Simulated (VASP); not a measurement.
Wanted: the native input for a VASP 6.6.1 run.

```
Task                   : single point
Functional             : r2SCAN
Potentials or basis    : VASP PAW PBE potentials, release 64 (Rb_sv, Br)
Cutoff                 : 520 eV
k mesh                 : 6 × 6 × 2
Occupations            : fermi-dirac, width 0.146 eV
Spin                   : no spin polarisation
Dipole correction      : no
Further INCAR settings : ALGO = Normal; EDIFF = 1e-06; NBANDS = 24
```

RbBr:

```
Rb Br
1.0
     5.89014    0.00000    0.00000
    -2.94507    5.10101    0.00000
     0.00000    0.00000    6.87033
Rb Br
2 2
Direct
  0.33741 0.65727 0.94183
  0.67178 0.33338 0.43694
  0.33478 0.67365 0.43848
  0.65540 0.33636 0.93249
```

One way to write it, as run:

POSCAR

```
RbBr
1.0
    5.8901391669      0.0000000000      0.0000000000
   -2.9450695835      5.1010101504      0.0000000000
    0.0000000000      0.0000000000      6.8703324972
Rb Br
2 2
Direct
    0.3374051519      0.6572684431     -0.0581714204
    0.6717760588      0.3333814186      0.4369414437
    0.3347833116      0.6736459836      0.4384806705
    0.6553961107      0.3363551433      0.9324867468
```

INCAR.step1

```
PREC = Accurate ; ENCUT = 520
ISMEAR = -1 ; SIGMA = 0.146
LREAL = F ; LASPH = T
NELM = 60 ; NBANDS = 24
GGA = PE ; ALGO = Normal
EDIFF = 1E-4 ; LWAVE = T
LCHARG = F
```

INCAR.step2

```
PREC = Accurate ; ENCUT = 520
EDIFF = 1E-6 ; ISMEAR = -1
SIGMA = 0.146 ; LREAL = F
LASPH = T ; NELM = 60
ALGO = Normal ; ISIF = 2
LWAVE = F ; LCHARG = F
METAGGA = R2SCAN ; LMIXTAU = T
NBANDS = 24 ; ISTART = 1
```

KPOINTS

```
Automatic mesh
0
Gamma
  6 6 2
```

Potentials or basis: VASP PAW PBE potentials, release 64 (Rb_sv, Br).

Command:

```console
$ cat potpaw_PBE.64/Rb_sv/POTCAR potpaw_PBE.64/Br/POTCAR > POTCAR
$ cp INCAR.step1 INCAR
$ mpirun -np 1 vasp_std > vasp.out
$ cp INCAR.step2 INCAR
$ mpirun -np 1 vasp_std > vasp.out
```

Results of the run:

```json
{
  "Pressure": "0.1 GPa",
  "Largest force": "0.218 eV/Å",
  "Band gap on the k mesh": "4.65 eV"
}
```

Caveat: the k points lie up to 0.46 Å⁻¹ apart; the atoms stand as in a frame of molecular dynamics; the structure was generated, so it needn't be the stable form of RbBr; the PAW data sets were made with another functional, which shifts forces and pressure a little.

Wall time 25 min on 1 thread of Intel Xeon 8259CL, with other jobs on the host, peak memory 0.46 GiB.
